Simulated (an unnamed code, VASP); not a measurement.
Two plane-wave programs on Sb5C2

File INCAR:

```
  PREC = Accurate
  ENCUT = 600
  EDIFF = 1E-6
  ISMEAR = 0
  SIGMA = 0.1
  LREAL = F
  LASPH = T
  NELM = 100
  ALGO = Normal
  ISIF = 3
  LWAVE = F
  LCHARG = F
  GGA = PE
  IBRION = 2
  NSW = 90
  EDIFFG = -0.04
```

KPOINTS

```
Automatic mesh
0
Gamma
  4 8 4
```

POSCAR

```
Sb5C2
1.0
    4.8624398300      0.0000000000      0.0000000000
    0.0000000000      2.1751743100      0.0000000000
   -1.0791072600      0.0000000000      6.8866100000
Sb C
5 2
Direct
    0.2141710100      0.0000000000      0.5706959800
    0.7858289900      0.0000000000      0.4293040200
    0.6431190200      0.0000000000      0.7146679600
    0.3568809800      0.0000000000      0.2853320400
    0.5000000000      0.0000000000      0.0000000000
    0.0734870000      0.0000000000      0.8524150100
    0.9265130000      0.0000000000      0.1475849900
```

Input for the unnamed code:

```yaml
crystal:
  lattice:
    - [4.86243983, 0.0, 0.0]
    - [0.0, 2.17517431, 0.0]
    - [-1.07910726, 0.0, 6.88661]
  atoms:
    - { symbol: Sb, position: [0.21417101, 0.0, 0.57069598] }
    - { symbol: Sb, position: [0.78582899, 0.0, 0.42930402] }
    - { symbol: Sb, position: [0.64311902, 0.0, 0.71466796] }
    - { symbol: Sb, position: [0.35688098, 0.0, 0.28533204] }
    - { symbol: Sb, position: [0.5, 0.0, 0.0] }
    - { symbol: C, position: [0.073487, 0.0, 0.85241501] }
    - { symbol: C, position: [0.926513, 0.0, 0.14758499] }
basis:
  ecutwfc: 420
kpoints:
  mp_grid: { grid: [4, 8, 4] }
hamiltonian:
  xc: pbe
scf:
  occupations: { method: gaussian, width: 0.1 }
  lower_state_search: "off"
output:
  forces: true
  stress: true
  eigenvalues: true
relax:
  adjacent_minimum: "off"
  f_tol: 0.04
  max_steps: 70
  cell: { stress_tol: 0.4 }
```

Alike in both runs: task relaxation of cell and atoms; functional PBE; k mesh 4 × 8 × 4; occupations gaussian, width 0.1 eV; no spin polarisation.

|  | VASP | unnamed code |
| --- | --- | --- |
| version | VASP 6.6.1 | unnamed code |
| potentials or method | VASP PAW PBE potentials, release 64 (Sb, C), cutoff 600 eV | scalar-relativistic, plane waves, PAW |
| valence electrons in the cell | 33 | 83 |

```csv
,VASP,unnamed code,unnamed code less VASP
"gap on the k mesh at the Fermi level, each at its own relaxed structure (eV)",none,none,-
relaxed volume (Å³/atom),24.07,25.71,+1.636
relaxed length of the cell vector where the two differ most in proportion (Å),3.250,3.406,+0.1559
```

A gap of «none» marks a metal or a gap that the smearing closes. One of these differences is far larger than is usual between the two programs; its cause wasn't traced. VASP's potentials hold 33 valence electrons a cell and the unnamed code's 83, so a difference there can come from the potentials and not from the codes.

The k mesh is coarse, so the values compare programs but aren't converged. Neither program's run includes spin-orbit coupling. Noted on VASP's run: the volume moved by over 15 %; too few bands were computed for a metal, which touches its energy and stress.

Time and hardware:

|  | unnamed code | VASP |
| --- | --- | --- |
| wall time | 8.5 min | not given |
| run on | 1 thread | 1 core |
| processor | Arm Neoverse V2 | Intel Xeon 6975P-C (Granite Rapids) |
| launch command | `dft run input.yaml --threads 1 --pin off --max-ram 2560MiB --backend cpu --events-out ev --progress --plain --runs-dir out` | `mpirun -np 1 vasp_std > vasp.out` |

Each time is that of a single run on a shared host, so it is rough. The unnamed code's time covers its whole relaxation, of 30 steps. The unnamed code was a development build.
